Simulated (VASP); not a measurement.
# ZnAu (Pm-3m) in VASP: single point with PBE

Aim: the single point of ZnAu with PBE.

All numbers are computed with VASP 6.6.1; they aren't measurements. Logs are shortened: lines on timing, memory, paths and dates and some standing lists are left out, and cuts for length are marked.

## Step 1: The cell of the first run

It takes space group Pm-3m (No. 221, cubic). Conventional cell: a = 3.147 Å, b = 3.147 Å, c = 3.147 Å, α = 90.00°, β = 90.00°, γ = 90.00°. Zn (site symmetry m-3m) has 8 Au at 2.73 Å and 6 Zn at 3.15 Å within 3.6 Å. Within 3.6 Å of Au (site symmetry m-3m) lie 8 Zn at 2.73 Å and 6 Au at 3.15 Å.

## Step 2: Single point, PBE

INCAR reads:

```
SYSTEM = ZnAu
ALGO     = Normal         ! electronic algorithm
EDIFF    = 1E-6           ! SCF threshold, eV
ENCUT    = 500            ! plane-wave cutoff, eV
GGA      = PE             ! functional
GGA_COMPAT= .False.      
ISIF     = 2              ! what is computed and relaxed
ISMEAR   = 1              ! smearing method
LASPH    = .True.         ! aspherical terms in the spheres
LCHARG   = .True.         ! write CHGCAR
LELF     = .True.         ! ELF
LREAL    = .False.        ! projectors in reciprocal space
LVHAR    = .True.       
LWAVE    = .False.        ! write WAVECAR
NBANDS   = 31             ! bands
NELM     = 120            ! most SCF steps
PREC     = Accurate       ! precision mode
SIGMA    = 0.15           ! smearing width, eV
```

KPOINTS reads:

```
k-points
0
Gamma
  6 6 3
  0 0 0
```

POSCAR reads:

```
ZnAu
1.0
    3.1470000000      0.0000000000      0.0000000000
    0.0000000000      3.1470000000      0.0000000000
    0.0000000000      0.0000000000      6.2940000000
Zn Au
2 2
Direct
    0.5000000000      0.5000000000      0.2500000000
    0.5000000000      0.5000000000      0.7500000000
    0.0000000000      0.0000000000      0.0000000000
    0.0000000000      0.0000000000      0.5000000000
```

Potentials or basis: VASP PAW PBE potentials, release 64 (Zn, Au).

Command:

```sh
cat potpaw_PBE.64/Zn/POTCAR potpaw_PBE.64/Au/POTCAR > POTCAR
mpirun -np 1 vasp_std > vasp.out
```

OUTCAR:

```text
SYSTEM = ZnAu
   EDIFF = 1E-6
   ENCUT = 500
   GGA = PE
   ISIF = 2
   ISMEAR = 1
   LASPH = .True.
   LREAL = .False.
   NELM = 120
   PREC = Accurate

 ion  position               nearest neighbor table
   1  0.500  0.500  0.250-   3 2.73   4 2.73   3 2.73   4 2.73   3 2.73   4 2.73   3 2.73   4 2.73

   2  0.500  0.500  0.750-   3 2.73   4 2.73   3 2.73   4 2.73   3 2.73   4 2.73   3 2.73   4 2.73

   3  0.000  0.000  0.000-   1 2.73   2 2.73   1 2.73   2 2.73   1 2.73   2 2.73   1 2.73   2 2.73
                             4 3.15   4 3.15
   4  0.000  0.000  0.500-   1 2.73   2 2.73   1 2.73   2 2.73   1 2.73   2 2.73   1 2.73   2 2.73
                             3 3.15   3 3.15

  LATTYP: Found a simple tetragonal cell.
 ALAT       =     3.1470000000
 C/A-ratio  =     2.0000000000

  Lattice vectors:

 A1 = (   3.1470000000,   0.0000000000,   0.0000000000)
 A2 = (   0.0000000000,   3.1470000000,   0.0000000000)
 A3 = (   0.0000000000,   0.0000000000,   6.2940000000)

Analysis of symmetry for initial positions (statically):
=====================================================================
 Subroutine PRICEL returns following result:

  LATTYP: Found a simple cubic cell.
 ALAT       =     3.1470000000

  Lattice vectors:

 A1 = (   3.1470000000,   0.0000000000,   0.0000000000)
 A2 = (   0.0000000000,   3.1470000000,   0.0000000000)
 A3 = (   0.0000000000,   0.0000000000,   3.1470000000)

   2 primitive cells build up your supercell.

 Routine SETGRP: Setting up the symmetry group for a
 simple tetragonal supercell.

 Subroutine GETGRP returns: Found 16 space group operations
 (whereof 16 operations were pure point group operations)
 out of a pool of 16 trial point group operations.

The static configuration has the point symmetry D_4h.

Analysis of symmetry for dynamics (positions and initial velocities):
=====================================================================
 Subroutine PRICEL returns following result:

  LATTYP: Found a simple cubic cell.
 ALAT       =     3.1470000000

  Lattice vectors:

 A1 = (   3.1470000000,   0.0000000000,   0.0000000000)
 A2 = (   0.0000000000,   3.1470000000,   0.0000000000)
 A3 = (   0.0000000000,   0.0000000000,   3.1470000000)

   2 primitive cells build up your supercell.

 Routine SETGRP: Setting up the symmetry group for a
 simple tetragonal supercell.

 Subroutine GETGRP returns: Found 16 space group operations
 (whereof 16 operations were pure point group operations)
 out of a pool of 16 trial point group operations.

The dynamic configuration has the point symmetry D_4h.

 Subroutine INISYM returns: Found 16 space group operations
 (whereof 16 operations are pure point group operations),
 and found     2 'primitive' translations

----------------------------------------------------------------------------------------

                                     Primitive cell

  volume of cell :      31.1667

  direct lattice vectors                    reciprocal lattice vectors
     3.147000000  0.000000000  0.000000000     0.317762949  0.000000000  0.000000000
     0.000000000  3.147000000  0.000000000     0.000000000  0.317762949  0.000000000
     0.000000000  0.000000000  3.147000000     0.000000000  0.000000000  0.317762949

  length of vectors
     3.147000000  3.147000000  3.147000000     0.317762949  0.317762949  0.317762949

  position of ions in fractional coordinates (direct lattice)
     0.500000000  0.500000000  0.500000000
     0.000000000  0.000000000  0.000000000

  ion indices of the primitive-cell ions
   primitive index   ion index
                 1           1
                 2           3

----------------------------------------------------------------------------------------

 KPOINTS: k-points

Automatic generation of k-mesh.
 Grid dimensions read from file:
 generate k-points for:    6    6    3

 Generating k-lattice:

  Cartesian coordinates                     Fractional coordinates (reciprocal lattice)
     0.052960491  0.000000000  0.000000000     0.166666667  0.000000000  0.000000000
     0.000000000  0.052960491  0.000000000     0.000000000  0.166666667  0.000000000
     0.000000000  0.000000000  0.052960491     0.000000000  0.000000000  0.333333333

  Length of vectors
     0.052960491  0.052960491  0.052960491

  Shift w.r.t. Gamma in fractional coordinates (k-lattice)
     0.000000000  0.000000000  0.000000000

 Subroutine IBZKPT returns following result:
 ===========================================

 Found     20 irreducible k-points:

 Following reciprocal coordinates:
            Coordinates               Weight
  0.000000  0.000000  0.000000      1.000000
  0.166667  0.000000  0.000000      4.000000
  0.333333  0.000000  0.000000      4.000000
  0.500000  0.000000  0.000000      2.000000
  0.166667  0.166667  0.000000      4.000000
  0.333333  0.166667  0.000000      8.000000
[... 12 lines left out ...]
  0.500000  0.333333  0.333333      8.000000
  0.500000  0.500000  0.333333      2.000000
   k-points           NKPTS =     20   k-points in BZ     NKDIM =     20   number of bands    NBANDS=     31
   number of dos      NEDOS =    301   number of ions     NIONS =      4
   total plane-waves  NPLWV =  27648
   dimension x,y,z NGX =    24 NGY =   24 NGZ =   48
   dimension x,y,z NGXF=    48 NGYF=   48 NGZF=   96
   ions per type =               2   2
   NGX,Y,Z   is equivalent  to a cutoff of  12.68, 12.68, 12.68 a.u.
   NGXF,Y,Z  is equivalent  to a cutoff of  25.36, 25.36, 25.36 a.u.
 SYSTEM =  ZnAu
   PREC   = accura    normal or accurate (medium, high low for compatibility)
   ISTART =      0    job   : 0-new  1-cont  2-samecut
   ICHARG =      2    charge: 1-file 2-atom 10-const
   ISPIN  =      1    spin polarized calculation?
   LNONCOLLINEAR =      F non collinear calculations
   LSORBIT =      F    spin-orbit coupling
   LASPH  =      T    aspherical Exc in radial PAW
   ENCUT  =  500.0 eV  36.75 Ry    6.06 a.u.   5.74  5.74 11.48*2*pi/ulx,y,z
   NELM   =    120;   NELMIN=  2; NELMDL= -5     # of ELM steps
   EDIFF  = 0.1E-05   stopping-criterion for ELM
   LREAL  =      F    real-space projection
   EDIFFG = 0.1E-04   stopping-criterion for IOM
   NSW    =      0    number of steps for IOM
   IBRION =     -1    ionic relax: 0-MD 1-quasi-New 2-CG
   NFREE  =      0    steps in history (QN), initial steepest desc. (CG)
   ISIF   =      2    stress and relaxation
   ISYM   =      2    0-nonsym 1-usesym 2-fastsym
   POTIM  = 0.5000    time-step for ionic-motion
   TEBEG  =    0.0;   TEEND  =   0.0 temperature during run
   PSTRESS=    0.0 pullay stress
   NELECT =      46.0000    total number of electrons
   NUPDOWN=      -1.0000    fix difference up-down
   EMIN   =  10.00;   EMAX   =-10.00  energy-range for DOS
   EFERMI =   0.00;   METHOD = LEGACY
   ISMEAR =     1;   SIGMA  =   0.15  broadening in eV -4-tet -1-fermi 0-gaus
   EFERMI_NEDOS =   21; number of points for ismear=-14 and -15
   IALGO  =     38    algorithm
   IMIX   =      4    mixing-type and parameters
     AMIX     =   0.40;   BMIX     =  1.00
     AMIX_MAG =   1.60;   BMIX_MAG =  1.00
  volume/ion in A,a.u.               =      15.58       105.16
  Fermi-wavevector in a.u.,A,eV,Ry     =   1.479406  2.795672 29.778283  2.188642
  Thomas-Fermi vector in A             =   2.593568
   LORBIT       =      0    0 simple, 1 ext, 2 COOP (PROOUT), +10 PAW based schemes
   GGA     = PE    functional components
   LHFCALC =     F    Hartree Fock is set to
   AEXX    =    0.0000 exact exchange contribution
   IVDW    =     0    specifies the selected vdW correction
   LEPSILON=     F    determine dielectric tensor
   LRPA    =     F    only Hartree local field effects (RPA)
 non-spin polarized calculation
 Methfessel and Paxton  Order N= 1 SIGMA  =   0.15
  energy-cutoff  :      500.00
  volume of cell :       62.33
 maximum number of plane-waves:      1624
 NGX is ok and might be reduce to    24

 number of electron      45.9999999 magnetization

 Free energy of the ion-electron system (eV)
  ---------------------------------------------------
  ext. energy  EPLUGINS =         0.00000000
  ---------------------------------------------------
  free energy    TOTEN  =        -9.36913935 eV

  energy without entropy =       -9.35481210  energy(sigma->0) =       -9.36436360

 E-fermi :   7.2148     XC(G=0): -12.3786

 val. band max:        6.6418678711   @ k =   0.1667   0.0000   0.3333
 cond. band min:       7.2479639967   @ k =   0.3333   0.1667   0.3333
 fundamental gap:      0.6060961256
 Fermi energy:         7.2147644809

 k-point     1 :       0.0000    0.0000    0.0000
  band No.  band energies     occupation
      1      -3.5222      2.00000
      2      -1.0288      2.00000
      3      -1.0288      2.00000
      4      -0.6434      2.00000
      5      -0.5516      2.00000
      6      -0.4225      2.00000
[... 23 lines left out ...]
     30      18.2396      0.00000
     31      18.3074      0.00000

 k-point     2 :       0.1667    0.0000    0.0000
  band No.  band energies     occupation
      1      -3.0357      2.00000
      2      -0.9249      2.00000
      3      -0.8924      2.00000
      4      -0.8163      2.00000
      5      -0.7264      2.00000
      6      -0.4350      2.00000
[... 23 lines left out ...]
     30      18.1244      0.00000
     31      18.2978      0.00000

 k-point     3 :       0.3333    0.0000    0.0000
  band No.  band energies     occupation
      1      -1.7228      2.00000
      2      -1.1081      2.00000
      3      -1.0106      2.00000
      4      -0.6894      2.00000
      5      -0.6267      2.00000
      6      -0.5884      2.00000
[... 23 lines left out ...]
     30      17.7394      0.00000
     31      17.9091      0.00000

 k-point     4 :       0.5000    0.0000    0.0000
  band No.  band energies     occupation
      1      -1.2160      2.00000
      2      -1.1617      2.00000
      3      -0.6711      2.00000
      4      -0.6711      2.00000
      5      -0.6434      2.00000
      6      -0.5516      2.00000
[... 499 lines left out ...]
     30      13.9435      0.00000
     31      16.0399      0.00000

 k-point    19 :       0.5000    0.3333    0.3333
  band No.  band energies     occupation
      1      -0.9617      2.00000
      2      -0.8169      2.00000
      3      -0.8013      2.00000
      4      -0.6757      2.00000
      5      -0.5955      2.00000
      6      -0.5894      2.00000
[... 23 lines left out ...]
     30      13.3818      0.00000
     31      15.1685      0.00000

 k-point    20 :       0.5000    0.5000    0.3333
  band No.  band energies     occupation
      1      -1.0344      2.00000
      2      -0.9222      2.00000
      3      -0.7294      2.00000
      4      -0.6694      2.00000
      5      -0.6694      2.00000
      6      -0.6416      2.00000
[... 23 lines left out ...]
     30      14.5755      0.00000
     31      15.2214      0.00000

------------------------ aborting loop because EDIFF is reached ----------------------------------------

  FORCE on cell =-STRESS in cart. coord.  units (eV):
  Direction    XX          YY          ZZ          XY          YZ          ZX
  --------------------------------------------------------------------------------------
  -------------------------------------------------------------------------------------
  Total        2.0013784      2.0013784      2.0014098      0.0000000     -0.0000000      0.0000000
  in kB       51.4422042     51.4422042     51.4430109      0.0000000     -0.0000000      0.0000000
  external PRESSURE =      51.4424731 kB  Pullay stress =       0.0000000 kB

 VOLUME and BASIS-vectors are now :
 -----------------------------------------------------------------------------
  energy-cutoff  :      500.00
  volume of cell :       62.33
      direct lattice vectors                 reciprocal lattice vectors
     3.147000000  0.000000000  0.000000000     0.317762949  0.000000000  0.000000000
     0.000000000  3.147000000  0.000000000     0.000000000  0.317762949  0.000000000
     0.000000000  0.000000000  6.294000000     0.000000000  0.000000000  0.158881474

 POSITION                                       TOTAL-FORCE (eV/Angst)
 -----------------------------------------------------------------------------------
      1.57350      1.57350      1.57350         0.000000      0.000000      0.000000
      1.57350      1.57350      4.72050         0.000000      0.000000      0.000000
      0.00000      0.00000      0.00000         0.000000      0.000000      0.000000
      0.00000      0.00000      3.14700        -0.000000     -0.000000     -0.000000
 -----------------------------------------------------------------------------------
    total drift:                                0.000000     -0.000000     -0.000000

  FREE ENERGIE OF THE ION-ELECTRON SYSTEM (eV)
  ---------------------------------------------------
  free  energy   TOTEN  =        -9.3691393467 eV

  energy  without entropy=       -9.3548120976  energy(sigma->0) =       -9.36436360
```

It took 28 s on 1 thread of AMD EPYC 7R43 (Zen 3), shared host; peak memory 0.15 GiB.

Results:

* Free energy: -9.3691 eV
* Pressure: 5.1 GPa
* Band gap on the k mesh: zero (bands 23 and 24 overlap by 3.84 eV)

Caveat: the cell stands under pressure; spin-orbit coupling is left out, which moves the levels of the heavy elements.

The gap in the log of VASP goes by the Fermi energy; the results here count the filled bands.